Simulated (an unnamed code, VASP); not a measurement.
**Two plane-wave programs on SiF**

INCAR

```
PREC = Accurate
ENCUT = 600
EDIFF = 1E-6
ISMEAR = 0
SIGMA = 0.1
LREAL = F
LASPH = T
NELM = 120
ALGO = Normal
ISIF = 2
LWAVE = F
LCHARG = T
GGA = PE
LELF = T
LVHAR = T
NBANDS = 12
GGA_COMPAT = F
```

The input KPOINTS:

```
regular mesh
0
Gamma
  6 6 6
```

The input POSCAR:

```
SiF
1.0
    3.2928852300      0.0000000000      0.0000000000
    0.0000000000      3.2928852300      0.0000000000
    0.0000000000      0.0000000000      3.2928852300
Si F
1 1
Direct
    0.5000000000      0.5000000000      0.5000000000
    0.0000000000      0.0000000000      0.0000000000
```

Input for the unnamed code:

```yaml
crystal:
  lattice:
    - [3.29288523, 0.0, 0.0]
    - [0.0, 3.29288523, 0.0]
    - [0.0, 0.0, 3.29288523]
  atoms:
    - { symbol: Si, position: [0.5, 0.5, 0.5] }
    - { symbol: F, position: [0.0, 0.0, 0.0] }
basis:
  ecutwfc: 420
kpoints:
  mp_grid: { grid: [6, 6, 6] }
hamiltonian:
  xc: pbe
scf:
  occupations: { method: gaussian, width: 0.1 }
  lower_state_search: "off"
output:
  forces: true
  stress: true
  eigenvalues: true
```

Change from the starting cell: species swapped into the YMg type (Pm-3m, No. 221).

Alike in both runs: task single point; functional PBE; k mesh 6 × 6 × 6; occupations gaussian, width 0.1 eV; no spin polarisation.

```csv
,VASP,unnamed code
version,VASP 6.6.1,unnamed code
potentials or method,"VASP PAW PBE potentials, release 64 (Si, F), cutoff 600 eV","scalar-relativistic, plane waves, PAW"
valence electrons in the cell,11,11
```

|  | VASP | unnamed code | unnamed code less VASP |
| --- | --- | --- | --- |
| gap on the k mesh at the Fermi level (eV) | none | none | - |
| pressure (GPa) | -10.5 | -10.3 | +0.19 |

A gap of «none» marks a metal or a gap that the smearing closes. The functional is the same, so the differences come from potentials, cutoffs and numerics.

Run times:

- unnamed code: 0.54 s of wall time on 1 thread of an Arm Neoverse V2, started by `dft run input.yaml --threads 1 --pin off --max-ram 2560MiB --backend cpu --events-out ev --progress --plain --runs-dir out`.

Each run was timed once on a host shared with other jobs, which can slow it. A run may also have computed things that aren't shown. The unnamed code was a development build.
